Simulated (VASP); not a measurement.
Input of a VASP 6.6.1 run:

INCAR

```
SYSTEM = MnSe
PREC = Accurate
ENCUT = 500
EDIFF = 1E-6
ISMEAR = 0
SIGMA = 0.05
LREAL = .False.
LASPH = .True.
NELM = 200
ALGO = Normal
ISIF = 2
LWAVE = .False.
LCHARG = .True.
ISPIN = 2
MAGMOM = 5.02 0.04
LORBIT = 11
LMAXMIX = 4
LDAU = .True.
LDAUTYPE = 2
LDAUL = 2 -1
LDAUU = 4 0
LDAUJ = 0 0
LDAUPRINT = 1
GGA = CA
LELF = .True.
LVHAR = .True.
NBANDS = 20
GGA_COMPAT = .False.
```

KPOINTS

```
Automatic mesh
0
Gamma
  6 6 6
  0 0 0
```

Contents of POSCAR:

```
MnSe
1.0
    3.3674493900      0.0000000000      0.0000000000
    0.0000000000      3.3674493900      0.0000000000
    0.0000000000      0.0000000000      3.3674493900
Mn Se
1 1
Direct
    0.0000000000      0.0000000000      0.0000000000
    0.5000000000      0.5000000000      0.5000000000
```

Potentials or basis: VASP PAW LDA potentials, release 64 (Mn_pv, Se).

Run with:

```bash
$ cat potpaw_LDA.64/Mn_pv/POTCAR potpaw_LDA.64/Se/POTCAR > POTCAR
$ mpirun -np 1 vasp_std > vasp.out
```

**Question.** Estimate the site moments.

**Answer.** Mn +4.47; Se +0.03 μB.

**Question.** Predict the pressure.

**Answer.** -2.8 GPa.

Eigenvalues of the final occupation matrices:
```csv
site,spin,trace,eigenvalues
site 1 d,1,4.68,0.93 0.93 0.94 0.94 0.94
site 1 d,2,0.24,0.03 0.03 0.06 0.06 0.06
```

Caveat: a cell with one magnetic atom can't hold antiferromagnetic order, which such compounds often take. The state reached can hang on the start; a lower one may exist.

Timing: the LDA+U single point behind this (2 atoms in its input) took 29 s on one MPI rank of Intel Xeon 8481C. The host was shared with other jobs, which can slow a run.
